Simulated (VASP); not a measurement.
A run of VASP 6.6.1 is set up as follows.

Contents of INCAR:

```
SYSTEM = MnO2
PREC     = Accurate       ! precision mode
ENCUT    = 600            ! plane-wave cutoff, eV
EDIFF    = 1E-6           ! SCF threshold, eV
ISMEAR   = 0              ! smearing method
SIGMA    = 0.05           ! smearing width, eV
LREAL    = .FALSE.        ! projectors in reciprocal space
LASPH    = .TRUE.         ! aspherical terms in the spheres
NELM     = 200            ! most SCF steps
ALGO     = Normal         ! electronic algorithm
ISIF     = 2              ! what is computed and relaxed
LWAVE    = .FALSE.        ! write WAVECAR
LCHARG   = .FALSE.        ! write CHGCAR
LMAXMIX  = 4              ! l up to which the mixer works
LDAU     = .TRUE.         ! DFT+U
LDAUTYPE = 2            
LDAUL    = 2 -1           ! shell
LDAUU    = 4 0            ! U, eV
LDAUJ    = 0 0          
LDAUPRINT= 1            
NBANDS   = 36             ! bands
GGA_COMPAT= .FALSE.
```

KPOINTS

```
regular mesh
0
G
  4 4 7
  0 0 0
```

File POSCAR:

```
MnO2
1.0
    4.3959987700      0.0000000000      0.0000000000
    0.0000000000      4.3959987700      0.0000000000
    0.0000000000      0.0000000000      2.8709991900
Mn O
2 4
Direct
    0.0000000000      0.0000000000      0.0000000000
    0.5000000000      0.5000000000      0.5000000000
    0.3020000000      0.3020000000      0.0000000000
    0.1980000000      0.8020000000      0.5000000000
    0.6980000000      0.6980000000      0.0000000000
    0.8020000000      0.1980000000      0.5000000000
```

Potentials or basis: VASP PAW LDA potentials, release 64 (Mn_sv, O).

Launch:

```sh
$ cat potpaw_LDA.64/Mn_sv/POTCAR potpaw_LDA.64/O/POTCAR > POTCAR
$ mpirun -np 1 vasp_std > vasp.out
```

Task: Estimate the pressure.

Result: -20.6 GPa.

Task: What does it give for the band gap on the k mesh?

Result: Zero (bands 27 and 28 overlap by 0.85 eV).

Eigenvalues of the final occupation matrices:
| site | spin | trace | eigenvalues |
| --- | --- | --- | --- |
| site 1 d | 1 | 2.26 | 0.27 0.33 0.38 0.41 0.88 |
| site 1 d | 2 | 2.26 | 0.27 0.33 0.38 0.41 0.88 |
| site 2 d | 1 | 2.26 | 0.27 0.33 0.38 0.41 0.88 |
| site 2 d | 2 | 2.26 | 0.27 0.33 0.38 0.41 0.88 |

Caveat: the cell stands under tension; the run has no spin polarisation; U without spin polarisation on a metal has little footing. Spin polarisation is off, so any magnetic state and its effect on volume and gap are missing.

Timing: the LDA+U single point behind this (6 atoms in its input) took 46 s of wall time on one MPI rank of Intel Xeon Platinum 8488C (Sapphire Rapids). The host was shared with other jobs.
